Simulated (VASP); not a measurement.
# InSe in VASP: single point with PBEsol+D3(BJ)

Aim: the single point of InSe with PBEsol+D3(BJ).

All numbers are computed with VASP 6.6.1; they aren't measurements. Logs are shortened: lines on timing, memory, paths and dates and some standing lists are left out, and cuts for length are marked.

### 1 The cell of the first run

The cell holds a sheet with vacuum, 4 atoms: a = 3.950 Å, b = 3.950 Å, c = 34.520 Å, α = 90.00°, β = 90.00°, γ = 120.00°.

### 2 Single point, PBEsol+D3(BJ)

File INCAR:

```
PREC = Accurate
ENCUT = 400
EDIFF = 1E-6
ISMEAR = 0
SIGMA = 0.03
LREAL = F
LASPH = T
NELM = 120
ALGO = Normal
ISIF = 2
LWAVE = F
LCHARG = T
LDIPOL = T
IDIPOL = 3
DIPOL = 0.5 0.5 0.280
GGA = PS
IVDW = 12
LELF = T
LVHAR = T
LVACPOTAV = T
NBANDS = 27
GGA_COMPAT = F
NELMDL = -8
```

File KPOINTS:

```
Automatic mesh
0
Gamma
  12 12 1
```

File POSCAR:

```
InSe
1.0
    3.9499756458      0.0000000000      0.0000000000
   -1.9749878229      3.4207792536      0.0000000000
    0.0000000000      0.0000000000     34.5200000026
Se In
2 2
Direct
    0.6666666667      0.3333333333      0.2028584091
    0.6666666667      0.3333333333      0.3579758898
    0.3333333333      0.6666666667      0.2405375235
    0.3333333333      0.6666666667      0.3202967754
```

Potentials or basis: VASP PAW PBE potentials, release 64 (Se, In_d).

The run is started by

```bash
> cat potpaw_PBE.64/Se/POTCAR potpaw_PBE.64/In_d/POTCAR > POTCAR
> mpirun -np 1 vasp_std > vasp.out
```

OUTCAR:

```text
PREC = Accurate
   ENCUT = 400
   EDIFF = 1E-6
   ISMEAR = 0
   LREAL = F
   LASPH = T
   NELM = 120
   ISIF = 2
   GGA = PS
   IVDW = 12
   NELMDL = -8
 IVDW          = 12

 ion  position               nearest neighbor table
   1  0.667  0.333  0.203-   3 2.63   3 2.63   3 2.63
   2  0.667  0.333  0.358-   4 2.63   4 2.63   4 2.63
   3  0.333  0.667  0.241-   1 2.63   1 2.63   1 2.63   4 2.75
   4  0.333  0.667  0.320-   2 2.63   2 2.63   2 2.63   3 2.75

  LATTYP: Found a hexagonal cell.
 ALAT       =     3.9499756458
 C/A-ratio  =     8.7392943902

  Lattice vectors:

 A1 = (   3.9499756458,   0.0000000000,   0.0000000000)
 A2 = (  -1.9749878229,   3.4207792536,   0.0000000000)
 A3 = (   0.0000000000,   0.0000000000,  34.5200000026)

Analysis of symmetry for initial positions (statically):
=====================================================================
 Subroutine PRICEL returns:
 Original cell was already a primitive cell.

 Routine SETGRP: Setting up the symmetry group for a
 hexagonal supercell.

 Subroutine GETGRP returns: Found 12 space group operations
 (whereof  6 operations were pure point group operations)
 out of a pool of 24 trial point group operations.

The static configuration has the point symmetry C_3v.
 The point group associated with its full space group is D_3h.

Analysis of symmetry for dynamics (positions and initial velocities):
=====================================================================
 Subroutine PRICEL returns:
 Original cell was already a primitive cell.

 Routine SETGRP: Setting up the symmetry group for a
 hexagonal supercell.

 Subroutine GETGRP returns: Found 12 space group operations
 (whereof  6 operations were pure point group operations)
 out of a pool of 24 trial point group operations.

The dynamic configuration has the point symmetry C_3v.
 The point group associated with its full space group is D_3h.

 Subroutine INISYM returns: Found 12 space group operations
 (whereof  6 operations are pure point group operations),
 and found     1 'primitive' translations

----------------------------------------------------------------------------------------

                                     Primitive cell

  volume of cell :     466.4341

  direct lattice vectors                    reciprocal lattice vectors
     3.949975646  0.000000000  0.000000000     0.253166118  0.146165526  0.000000000
    -1.974987823  3.420779254  0.000000000     0.000000000  0.292331053  0.000000000
     0.000000000  0.000000000 34.520000003     0.000000000  0.000000000  0.028968714

  length of vectors
     3.949975646  3.949975646 34.520000003     0.292331053  0.292331053  0.028968714

  position of ions in fractional coordinates (direct lattice)
     0.666666667  0.333333333  0.202858409
     0.666666667  0.333333333  0.357975890
     0.333333333  0.666666667  0.240537524
     0.333333333  0.666666667  0.320296775

  ion indices of the primitive-cell ions
   primitive index   ion index
                 1           1
                 2           2
                 3           3
                 4           4

----------------------------------------------------------------------------------------

 KPOINTS: Automatic mesh

Automatic generation of k-mesh.
 Grid dimensions read from file:
 generate k-points for:   12   12    1

 Generating k-lattice:

  Cartesian coordinates                     Fractional coordinates (reciprocal lattice)
     0.021097176  0.012180461  0.000000000     0.083333333  0.000000000  0.000000000
     0.000000000  0.024360921  0.000000000     0.000000000  0.083333333  0.000000000
     0.000000000  0.000000000  0.028968714     0.000000000  0.000000000  1.000000000

  Length of vectors
     0.024360921  0.024360921  0.028968714

  Shift w.r.t. Gamma in fractional coordinates (k-lattice)
     0.000000000  0.000000000  0.000000000

 Subroutine IBZKPT returns following result:
 ===========================================

 Found     19 irreducible k-points:

 Following reciprocal coordinates:
            Coordinates               Weight
  0.000000  0.000000  0.000000      1.000000
  0.083333  0.000000  0.000000      6.000000
  0.166667 -0.000000  0.000000      6.000000
  0.250000  0.000000  0.000000      6.000000
  0.333333  0.000000  0.000000      6.000000
  0.416667 -0.000000  0.000000      6.000000
[... 11 lines left out ...]
  0.333333  0.250000  0.000000     12.000000
  0.333333  0.333333  0.000000      2.000000
   k-points           NKPTS =     19   k-points in BZ     NKDIM =     19   number of bands    NBANDS=     27
   number of dos      NEDOS =    301   number of ions     NIONS =      4
   total plane-waves  NPLWV = 188160
   dimension x,y,z NGX =    28 NGY =   28 NGZ =  240
   dimension x,y,z NGXF=    56 NGYF=   56 NGZF=  480
   ions per type =               2   2
   NGX,Y,Z   is equivalent  to a cutoff of  11.78, 11.78, 11.56 a.u.
   NGXF,Y,Z  is equivalent  to a cutoff of  23.57, 23.57, 23.12 a.u.
 SYSTEM =  unknown system
   PREC   = accura    normal or accurate (medium, high low for compatibility)
   ISTART =      0    job   : 0-new  1-cont  2-samecut
   ICHARG =      2    charge: 1-file 2-atom 10-const
   ISPIN  =      1    spin polarized calculation?
   LNONCOLLINEAR =      F non collinear calculations
   LSORBIT =      F    spin-orbit coupling
   LASPH  =      T    aspherical Exc in radial PAW
   ENCUT  =  400.0 eV  29.40 Ry    5.42 a.u.   6.44  6.44 56.29*2*pi/ulx,y,z
   NELM   =    120;   NELMIN=  2; NELMDL= -8     # of ELM steps
   EDIFF  = 0.1E-05   stopping-criterion for ELM
   LREAL  =      F    real-space projection
   EDIFFG = 0.1E-04   stopping-criterion for IOM
   NSW    =      0    number of steps for IOM
   IBRION =     -1    ionic relax: 0-MD 1-quasi-New 2-CG
   NFREE  =      0    steps in history (QN), initial steepest desc. (CG)
   ISIF   =      2    stress and relaxation
   ISYM   =      2    0-nonsym 1-usesym 2-fastsym
   POTIM  = 0.5000    time-step for ionic-motion
   TEBEG  =    0.0;   TEEND  =   0.0 temperature during run
   PSTRESS=    0.0 pullay stress
   NELECT =      38.0000    total number of electrons
   NUPDOWN=      -1.0000    fix difference up-down
   EMIN   =  10.00;   EMAX   =-10.00  energy-range for DOS
   EFERMI =   0.00;   METHOD = LEGACY
   ISMEAR =     0;   SIGMA  =   0.03  broadening in eV -4-tet -1-fermi 0-gaus
   EFERMI_NEDOS =   21; number of points for ismear=-14 and -15
   IALGO  =     38    algorithm
   IMIX   =      4    mixing-type and parameters
     AMIX     =   0.40;   BMIX     =  1.00
     AMIX_MAG =   1.60;   BMIX_MAG =  1.00
  volume/ion in A,a.u.               =     116.61       786.91
  Fermi-wavevector in a.u.,A,eV,Ry     =   0.709696  1.341132  6.852833  0.503669
  Thomas-Fermi vector in A             =   1.796347
   LORBIT       =      0    0 simple, 1 ext, 2 COOP (PROOUT), +10 PAW based schemes
   GGA     = PS    functional components
   LHFCALC =     F    Hartree Fock is set to
   AEXX    =    0.0000 exact exchange contribution
   IVDW    =    12    specifies the selected vdW correction
   LEPSILON=     F    determine dielectric tensor
   LRPA    =     F    only Hartree local field effects (RPA)
 non-spin polarized calculation
 Gauss-broadening in eV      SIGMA  =   0.03
  energy-cutoff  :      400.00
  volume of cell :      466.43
 maximum number of plane-waves:      8539
 NGX is ok and might be reduce to    28

 dipolmoment           0.000000      0.000000     -0.000005 electrons x Angstroem

 number of electron      38.0000009 magnetization

 dipolmoment           0.000000      0.000000      0.000004 electrons x Angstroem

 Free energy of the ion-electron system (eV)
  ---------------------------------------------------
  ext. energy  EPLUGINS =         0.00000000
  ---------------------------------------------------
  free energy    TOTEN  =       -15.54771925 eV

  energy without entropy =      -15.54771925  energy(sigma->0) =      -15.54771925

 E-fermi :  -3.5540     XC(G=0):  -2.5375

 val. band max:       -3.7590030913   @ k =   0.1667  -0.0000   0.0000
 cond. band min:      -1.9241333604   @ k =   0.0000   0.0000   0.0000
 fundamental gap:      1.8348697309
 Fermi energy:        -3.5540297779

 k-point     1 :       0.0000    0.0000    0.0000
  band No.  band energies     occupation
      1     -17.6899      2.00000
      2     -17.4814      2.00000
      3     -17.4814      2.00000
      4     -17.3862      2.00000
      5     -17.3862      2.00000
      6     -17.3772      2.00000
[... 19 lines left out ...]
     26       2.3527      0.00000
     27       2.5002      0.00000

 k-point     2 :       0.0833    0.0000    0.0000
  band No.  band energies     occupation
      1     -17.6897      2.00000
      2     -17.5140      2.00000
      3     -17.4801      2.00000
      4     -17.4253      2.00000
      5     -17.3804      2.00000
      6     -17.3795      2.00000
[... 19 lines left out ...]
     26       2.4422      0.00000
     27       2.4525      0.00000

 k-point     3 :       0.1667   -0.0000    0.0000
  band No.  band energies     occupation
      1     -17.6954      2.00000
      2     -17.5808      2.00000
      3     -17.5102      2.00000
      4     -17.4780      2.00000
      5     -17.3859      2.00000
      6     -17.3647      2.00000
[... 19 lines left out ...]
     26       2.3770      0.00000
     27       2.6971      0.00000

 k-point     4 :       0.2500    0.0000    0.0000
  band No.  band energies     occupation
      1     -17.7304      2.00000
      2     -17.6221      2.00000
      3     -17.5979      2.00000
      4     -17.4772      2.00000
      5     -17.3945      2.00000
      6     -17.3432      2.00000
[... 19 lines left out ...]
     26       2.6481      0.00000
     27       3.1252      0.00000
[... 366 lines left out ...]
      4     -17.4982      2.00000
      5     -17.3881      2.00000
      6     -17.3245      2.00000
[... 19 lines left out ...]
     26       3.8930      0.00000
     27       4.0199      0.00000

 k-point    18 :       0.3333    0.2500    0.0000
  band No.  band energies     occupation
      1     -17.8372      2.00000
      2     -17.7319      2.00000
      3     -17.6226      2.00000
      4     -17.5040      2.00000
      5     -17.3835      2.00000
      6     -17.3254      2.00000
[... 19 lines left out ...]
     26       4.2114      0.00000
     27       4.2161      0.00000

 k-point    19 :       0.3333    0.3333    0.0000
  band No.  band energies     occupation
      1     -17.8400      2.00000
      2     -17.7364      2.00000
      3     -17.6218      2.00000
      4     -17.5082      2.00000
      5     -17.3766      2.00000
      6     -17.3319      2.00000
[... 19 lines left out ...]
     26       4.1366      0.00000
     27       4.4281      0.00000

------------------------ aborting loop because EDIFF is reached ----------------------------------------

 Edisp (eV)   -0.83411

 E8    (eV) :    -0.5867

  FORCE on cell =-STRESS in cart. coord.  units (eV):
  Direction    XX          YY          ZZ          XY          YZ          ZX
  --------------------------------------------------------------------------------------
  -------------------------------------------------------------------------------------
  Total       0.02453     0.02453     0.01068     0.00000     0.00000     0.00000
  in kB       0.08425     0.08425     0.03667     0.00000     0.00000     0.00000
  external pressure =        0.07 kB  Pullay stress =        0.00 kB

 VOLUME and BASIS-vectors are now :
 -----------------------------------------------------------------------------
  energy-cutoff  :      400.00
  volume of cell :      466.43
      direct lattice vectors                 reciprocal lattice vectors
     3.949975646  0.000000000  0.000000000     0.253166118  0.146165526  0.000000000
    -1.974987823  3.420779254  0.000000000     0.000000000  0.292331053  0.000000000
     0.000000000  0.000000000 34.520000003     0.000000000  0.000000000  0.028968714

 POSITION                                       TOTAL-FORCE (eV/Angst)
 -----------------------------------------------------------------------------------
      1.97499      1.14026      7.00267        -0.000000      0.000000     -0.020835
      1.97499      1.14026     12.35733        -0.000000      0.000000      0.020835
     -0.00000      2.28052      8.30336         0.000000     -0.000000      0.019984
     -0.00000      2.28052     11.05664         0.000000     -0.000000     -0.019984
 -----------------------------------------------------------------------------------
    total drift:                                0.000001     -0.000000     -0.000059

  FREE ENERGIE OF THE ION-ELECTRON SYSTEM (eV)
  ---------------------------------------------------
  free  energy   TOTEN  =       -16.3818273648 eV

  energy  without entropy=      -16.3818273648  energy(sigma->0) =      -16.38182736

 vacuum level on the upper side and lower side of the slab         2.298         2.298
```

Wall time 7.2 min (1 thread of Intel Xeon 8481C, shared host); peak memory 0.52 GiB.

Results:

- Free energy: -16.3818 eV
- Largest force: 0.021 eV/Å
- Band gap on the k mesh: 1.83 eV (least direct gap 1.92 eV)
- Dispersion energy per atom: -0.209 eV

Forces on the atoms (eV/Å):
```
Se   0.000  0.000 -0.021
Se   0.000  0.000  0.021
In   0.000  0.000  0.020
In   0.000  0.000 -0.020
```

Levels at points of the mesh, in eV from the valence-band top:
```tsv
k point	band 16	band 17	band 18	band 19	band 20	band 21	band 22	band 23
(0.00, 0.00, 0.00)	-0.32	-0.24	-0.24	-0.08	1.83	3.01	5.28	5.28
(0.50, 0.00, 0.00)	-1.56	-1.45	-1.25	-0.96	2.34	2.48	4.21	4.58
```

Caveat: the PAW data sets were made with another functional, which shifts forces and pressure a little; spin-orbit coupling is left out, which moves the levels of the heavy elements.
